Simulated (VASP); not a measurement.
A run of VASP 6.6.1 is set up as follows.

INCAR

```
PREC = Accurate
ENCUT = 520
EDIFF = 1E-6
ISMEAR = -1
SIGMA = 0.01
LREAL = False
LASPH = True
NELM = 120
ALGO = Normal
ISIF = 2
LWAVE = False
LCHARG = False
GGA = PE
NBANDS = 106
NELECT = 178.0
GGA_COMPAT = False
```

The input KPOINTS:

```
regular mesh
0
Gamma
  1 1 1
```

File POSCAR:

```
CaHf7O16
1.0
   -0.8929106187      5.2124939765      5.2775973300
    4.2687115496      0.0000000000      5.2725637241
    5.1616221682      5.2124939765     -0.0050336059
Hf Ca O
7 1 16
Direct
    0.4427501938      0.2640865054      0.0119089383
    0.9388402498      0.7685287862      0.5106095567
    0.0125957416      0.7778261609      0.9421117467
    0.5100341318      0.2839035655      0.4427079294
    0.0554458397      0.2407780664      0.4852188554
    0.5550959732      0.7318970473      0.9817056366
    0.9873361730      0.2224931333      0.0528050718
    0.4828086307      0.7266127715      0.5484094636
    0.1109807692      0.8574992474      0.6116635627
    0.6502399144      0.3309618120      0.0880264598
    0.1001035661      0.4177339779      0.1325091828
    0.6143822302      0.9266831553      0.6379414398
    0.3537762936      0.6505734826      0.9168398962
    0.8681085923      0.1610859195      0.3844176224
    0.3861452647      0.1137109095      0.3539263889
    0.8967036440      0.5810891196      0.8625323780
    0.3000927587      0.0202565615      0.0575931559
    0.8181851353      0.5210907973      0.5495874793
    0.0619504454      0.1159050001      0.7999963176
    0.5660808828      0.5994952865      0.2821724030
    0.1994921527      0.4830857431      0.4518068301
    0.6987931160      0.9690818346      0.9577330830
    0.4411800485      0.3601405169      0.7074454008
    0.9484818168      0.8803979534      0.1958229328
```

Potentials or basis: VASP PAW PBE potentials, release 64 (Hf_pv, Ca_sv, O).

Launch:

```sh
$ cat potpaw_PBE.64/Hf_pv/POTCAR potpaw_PBE.64/Ca_sv/POTCAR potpaw_PBE.64/O/POTCAR > POTCAR
$ mpirun -np 1 vasp_gam > vasp.out
```

(1) Predict the largest force.

## Answers

(1) 0.421 eV/Å.

Caveat: the k points lie up to 1.11 Å⁻¹ apart, too coarse for converged energies, forces and pressures; the cell carries a net charge on a neutralising background, which shifts energy and pressure.

Time and hardware: the PBE single point behind this (24 atoms in its input) took 62 s of wall time on one MPI rank of Intel Xeon 8481C. The host was shared with other jobs, which can slow a run.
